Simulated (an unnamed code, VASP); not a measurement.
KI: VASP beside the unnamed code

```
K I
1.0
     2.44984   -4.24281    0.00000
     2.44984    4.24281    0.00000
     0.00000    0.00000    8.59082
K I
2 2
Direct
  0.50000 0.50000 0.50000
  0.50000 0.50000 0.00000
  0.83340 0.16660 0.25000
  0.16660 0.83340 0.75000
```

Alike in both runs: task single point; functional PBE0; k mesh 6 × 6 × 2; no spin polarisation.

|  | VASP | unnamed code |
| --- | --- | --- |
| version | VASP 6.6.1 | unnamed code |
| potentials or method | VASP PAW PBE potentials, release 64 (K_sv, I) | plane waves, PAW |
| plane-wave cutoff (eV) | 520 | 420 |
| occupations | gaussian, width 0.01 eV | fixed |
| valence electrons in the cell | 32 | 52 |

```csv
,VASP,unnamed code,unnamed code less VASP
gap on the k mesh at the Fermi level (eV),5.54,5.54,+0.003
pressure (GPa),0.2,0.2,+0.01
```

VASP's potentials hold 32 valence electrons a cell and the unnamed code's 52, so a difference there can come from the potentials and not from the codes. The unnamed code's warnings: stress exchange threshold loose, stress scf threshold loose.

Spin-orbit coupling is off throughout.

How long it took:

- unnamed code: 140 s of wall time on 2 threads of an AMD EPYC 9R45 (Zen 5), started by `dft run input.yaml --threads 2 --pin off --max-ram 2211MiB --backend cpu --events-out ev --progress --plain --runs-dir out`.

Each run was timed once on a shared host, so it is rough. A time includes anything else that the run computed. The unnamed code was a development build. These times show the scale of the cost.
